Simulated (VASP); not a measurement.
The system is RbLa2Cl2.

```
Rb La Cl
1.0
     5.12471    0.00000    0.00000
    -2.56236    4.43813    0.00000
     0.00000    0.00000    8.43094
Rb La Cl
1 2 2
Direct
  0.00000 0.00000 0.00000
  0.33333 0.66667 0.63080
  0.66667 0.33333 0.36920
  0.66667 0.33333 0.74710
  0.33333 0.66667 0.25290
```

The cell was generated, and may not be a known phase.

| Quantity | Value |
| --- | --- |
| Program | VASP 6.6.1 |
| Task | relaxation of cell and atoms |
| Functional | PBE |
| Potentials or basis | VASP PAW PBE potentials, release 64 (Rb_sv, La, Cl) |
| Cutoff | 600 eV |
| k mesh | 6 × 6 × 2 |
| Occupations | gaussian, width 0.1 eV |
| Spin | no spin polarisation |

At the start: pressure -2.3 GPa; volume 38.35 Å³/atom.

Task: Where does the relaxation end?

Result: Over 38 steps the energy falls by 119.9 meV/atom and the volume is 44.18 Å³/atom (+15.2 %); space group P-3m1 (No. 164, to 0.1 Å) before and after.

Step by step:
```csv
step,energy change (eV),largest force (eV/Å),pressure (GPa),volume (Å³)
1,0.0000,0.4425,-2.29,191.75
2,-0.1733,0.2870,-0.70,176.91
3,-0.1897,0.2023,0.09,171.68
4,-0.1898,0.1945,0.14,171.29
5,-0.1952,0.1920,0.14,171.79
6,-0.2095,0.1779,0.18,173.28
7,-0.2287,0.3197,0.32,176.28
8,-0.2069,0.9306,0.73,182.36
9,-0.2316,0.4704,0.42,177.77
10,-0.2334,0.4767,0.42,178.01
11,-0.2390,0.4930,0.40,178.73
12,-0.2503,0.5223,0.36,180.18
13,-0.2719,0.5719,0.28,183.09
14,-0.3090,0.6724,0.14,188.93
15,-0.3660,0.9099,0.07,200.77
16,-0.2587,1.5198,0.54,225.02
17,-0.3563,1.1959,0.31,209.40
18,-0.3722,1.1612,0.25,211.14
19,-0.4126,1.0492,0.08,216.34
20,-0.4590,0.8246,-0.16,226.72
21,-0.4184,0.6659,-0.36,247.44
22,-0.4501,0.6886,-0.22,237.36
23,-0.4872,0.5767,-0.26,236.09
24,-0.5620,0.2873,-0.25,232.28
25,-0.5687,0.1812,0.08,224.69
26,-0.5873,0.0453,-0.14,228.07
27,-0.5874,0.0550,-0.14,228.28
28,-0.5873,0.0634,-0.16,228.46
29,-0.5882,0.0694,-0.11,227.82
30,-0.5898,0.0890,0.05,225.90
31,-0.5899,0.0988,0.13,224.95
32,-0.5907,0.0964,0.13,224.72
33,-0.5929,0.0910,0.11,224.03
34,-0.5960,0.0790,0.09,222.63
35,-0.5967,0.1236,0.06,219.81
36,-0.5972,0.1028,0.07,220.90
37,-0.5993,0.0437,-0.06,220.92
38,-0.5994,0.0332,-0.08,220.92
```

Final structure:
```
Rb La Cl
1.0
     4.88513    0.00000    0.00000
    -2.44257    4.23065    0.00000
     0.00000    0.00000   10.68954
Rb La Cl
1 2 2
Direct
  0.00000 0.00000 0.00000
  0.33333 0.66667 0.61770
  0.66667 0.33333 0.38230
  0.66667 0.33333 0.65463
  0.33333 0.66667 0.34537
```

Caveat: the k points lie up to 0.29 Å⁻¹ apart in the final cell, too coarse for converged energies and pressures of a metal; the volume moved by over 15 % at a fixed basis, so the end points are rough.

Cost: the PBE cell relaxation behind this (5 atoms in its input) took 67 min (wall time) on one MPI rank of Intel Xeon Platinum 8259CL (Skylake/Cascade Lake). Launch command: `mpirun -np 1 vasp_std > vasp.out`. The host was shared with other jobs, which can slow a run.
